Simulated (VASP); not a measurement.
Write the native input for VASP 6.6.1 that does the following.

| Item | Value |
| --- | --- |
| Task | single point |
| Functional | PBE |
| Potentials or basis | VASP PAW PBE potentials, release 64 (Ba_sv) |
| Cutoff | 520 eV |
| k mesh | 10 × 10 × 6 |
| Occupations | fermi-dirac, width 0.1 eV |
| Spin | no spin polarisation |
| Dipole correction | no |
| k mesh for the DOS | 15 × 15 × 9 |
| Occupations for the DOS | tetrahedron |
| Further INCAR settings | ALGO = Normal; EDIFF = 1e-07; NBANDS = 17 |

Crystal: Ba.

```
Ba
1.0
     3.98989    0.00000    0.00000
    -1.99494    3.45535    0.00000
     0.00000    0.00000    6.29722
Ba
2
Direct
  0.33333 0.66667 0.25000
  0.66667 0.33333 0.75000
```

This isn't the form of Ba at room conditions, which is bcc.

These files were run (other wordings do the same):

POSCAR

```
Ba
1.0
    3.9898894494      0.0000000000      0.0000000000
   -1.9949447247      3.4553456215      0.0000000000
    0.0000000000      0.0000000000      6.2972168348
Ba
2
Direct
    0.3333333333      0.6666666667      0.2500000000
    0.6666666667      0.3333333333      0.7500000000
```

INCAR.step1

```
SYSTEM = Ba
ALGO = Normal ; EDIFF = 1E-7
ENCUT = 520 ; GGA = PE
ISIF = 2 ; ISMEAR = -1
LASPH = .TRUE. ; LCHARG = .TRUE.
LREAL = .FALSE. ; LWAVE = .FALSE.
NBANDS = 17 ; NELM = 100
PREC = Accurate ; SIGMA = 0.1
```

KPOINTS.step1

```
k-points
0
G
  10 10 6
  0 0 0
```

INCAR.step2

```
SYSTEM = Ba
ALGO = Normal ; EDIFF = 1E-7
ENCUT = 520 ; GGA = PE
ICHARG = 11 ; ISIF = 2
ISMEAR = -5 ; LASPH = .TRUE.
LCHARG = .FALSE. ; LORBIT = 10
LREAL = .FALSE. ; LWAVE = .FALSE.
NBANDS = 17 ; NEDOS = 1001
NELM = 100 ; PREC = Accurate
SIGMA = 0.1
```

KPOINTS.step2

```
k-points
0
G
  15 15 9
  0 0 0
```

Potentials or basis: VASP PAW PBE potentials, release 64 (Ba_sv).

Launch:

```console
$ cat potpaw_PBE.64/Ba_sv/POTCAR > POTCAR
$ cp INCAR.step1 INCAR
$ cp KPOINTS.step1 KPOINTS
$ mpirun -np 1 vasp_std > vasp.out
$ cp INCAR.step2 INCAR
$ cp KPOINTS.step2 KPOINTS
$ mpirun -np 1 vasp_std > vasp.out
```

It gave:

```json
{
 "Valence electrons inside the program's atomic spheres": "Ba 8.07"
}
```

It took 80 s on 1 thread of Intel(R) Xeon(R) 6975P-C (Granite Rapids), on a shared host, peak memory 0.31 GiB.
